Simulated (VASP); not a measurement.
Runs of VASP 6.6.1 on Al2Ru. The typed cell holds 3 atoms: a = 4.813 Å, b = 4.757 Å, c = 4.767 Å, α = 141.91°, β = 141.93°, γ = 55.21°. 

| potentials or basis | k mesh | cutoff (eV) | second run | gap on the mesh (eV) | pressure (GPa) | largest force (eV/Å) |
| --- | --- | --- | --- | --- | --- | --- |
| VASP PAW PBE potentials, release 64 (Al, Ru_pv) | 4 × 4 × 6 | 520 | - | none | -0.4 | (b) |
| VASP PAW PBE potentials, release 64 (Al, Ru_pv) | 4 × 4 × 4 | 520 | - | 0.17 | -0.4 | 1.03 |
| VASP PAW PBE potentials, release 64 (Al, Ru_sv) | 1 × 1 × 1 | 600 | valence_matched | (a) | 7.5 | 3.95 |
| VASP PAW PBE potentials, release 64 (Al, Ru_pv) | 2 × 2 × 4 | 520 | - | 0.22 | -0.5 | 1.15 |
| VASP PAW PBE potentials, release 64 (Al, Ru_pv) | 1 × 1 × 1 | 520 | - | 1.06 | (c) | 3.96 |
| VASP PAW PBE potentials, release 64 (Al, Ru_pv) | 6 × 6 × 8 | 520 | - | 0.03 | -0.4 | 1.07 |

Alike in all rows: task single point; level PBEsol; no spin polarisation; cell as given; smearing gaussian 0.1 eV.

**Question.** Fill in the values left out.

**Answer.** (a) 1.14; (b) 1.09; (c) 8.0.

Caveats: some runs use coarse meshes; the PAW data sets were made with another functional, which shifts forces and pressure a little.

A k mesh can miss the band edges, and the runs leave out spin-orbit coupling on Ru.

A gap of «none» marks levels without a gap at the run's occupations.

The runs don't all hold the same shells in valence.

Cost: 6 timed runs behind this (PBEsol single point; inputs of 3 atoms) took 3.7 s to 2.1 min of wall time each (median 12 s), on one MPI rank of various AMD EPYC and Intel Xeon processors. Launch command of the longest: `mpirun -np 1 vasp_std > vasp.out`. The hosts were shared with other jobs.
